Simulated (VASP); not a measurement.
## Pb: single point with PBEsol

The system is Pb.

```
Pb
1.0
     3.25353    0.00000    0.00000
    -1.62677    2.81764    0.00000
     0.00000    0.00000    5.14909
Pb
2
Cartesian
  0.0000 1.8784 1.2873
  1.6268 0.9392 3.8618
```

This isn't the form of Pb at room conditions, which is fcc.

```
Program                : VASP 6.6.1
Task                   : single point
Functional             : PBEsol
Potentials or basis    : VASP PAW PBE potentials, release 64 (Pb_d)
Cutoff                 : 500 eV
k mesh                 : 7 × 7 × 4
Occupations            : methfessel-paxton, width 0.1 eV
Spin                   : no spin polarisation
Dipole correction      : no
Further INCAR settings : ALGO = Normal; EDIFF = 1e-06; NBANDS = 21
```

| Property | Result |
| --- | --- |
| Pressure | 19.9 GPa |
| Band gap on the k mesh | zero (bands 14 and 15 overlap by 8.02 eV) |

Stress tensor (GPa, compression positive):
```
19.75  0.00  0.00
 0.00 19.75  0.00
 0.00  0.00 20.13
```

Levels at points of the mesh, in eV from the Fermi level:
| k point | band 12 | band 13 | band 14 | band 15 | band 16 | band 17 |
| --- | --- | --- | --- | --- | --- | --- |
| (0.00, 0.00, 0.00) | -8.02 | -5.50 | 6.64 | 6.64 | 9.12 | 9.12 |
| (0.00, 0.00, 0.50) | -12.11 | 1.74 | 1.74 | 7.80 | 7.80 | 7.80 |

Wall time 12 s on 1 thread of Intel Xeon 8481C, on a shared host, peak memory 0.16 GiB.

Caveat: the cell stands under pressure; the PAW data sets were made with another functional, which shifts forces and pressure a little; spin-orbit coupling is left out, which moves the levels of the heavy elements.
